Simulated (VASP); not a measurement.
Input of a VASP 6.6.1 run:

File INCAR:

```
SYSTEM = H3C3Cl
ALGO = Normal
EDIFF = 1E-6
ENCUT = 520
GGA = PS
GGA_COMPAT = .FALSE.
ISIF = 2
ISMEAR = 0
LASPH = .TRUE.
LCHARG = .FALSE.
LREAL = .FALSE.
LWAVE = .FALSE.
NBANDS = 20
NELM = 120
NELMDL = -8
PREC = Accurate
SIGMA = 0.005
```

KPOINTS

```
k-points
0
G
  1 1 1
  0 0 0
```

The input POSCAR:

```
H3C3Cl
1.0
   14.5438257926      0.0000000000      0.0000000000
    0.0000000000     15.0438257926      0.0000000000
    0.0000000000      0.0000000000     15.5438257926
C Cl H
3 1 3
Direct
    0.5769930000      0.4193497000      0.5318577000
    0.5221038800      0.4754831500      0.5103443300
    0.4556182900      0.5416919100      0.4849516800
    0.5096804200      0.6451010300      0.4522279800
    0.6256937600      0.3697739500      0.5508218500
    0.4092328100      0.5585531800      0.5381055500
    0.4146495400      0.5193389400      0.4298346500
```

Potentials or basis: VASP PAW PBE potentials, release 64 (C, Cl, H).

Run with:

```console
$ cat potpaw_PBE.64/C/POTCAR potpaw_PBE.64/Cl/POTCAR potpaw_PBE.64/H/POTCAR > POTCAR
$ mpirun -np 1 vasp_gam > vasp.out
```

What does it give for the gap between the frontier levels?

5.18 eV.

Estimate the largest force.

0.409 eV/Å.

Forces on the atoms (eV/Å):
```
C   -0.029  0.028 -0.013
C   -0.154  0.186 -0.071
C    0.374  0.162 -0.039
Cl  -0.132 -0.281  0.093
H    0.090 -0.095  0.038
H   -0.079  0.038  0.103
H   -0.069 -0.038 -0.110
```

Caveat: the PAW data sets were made with another functional, which shifts forces and pressure a little.

The PBEsol single point behind this (7 atoms in its input) took 6.5 min of wall time on one MPI rank of Intel Xeon 8481C. The host was shared with other jobs.
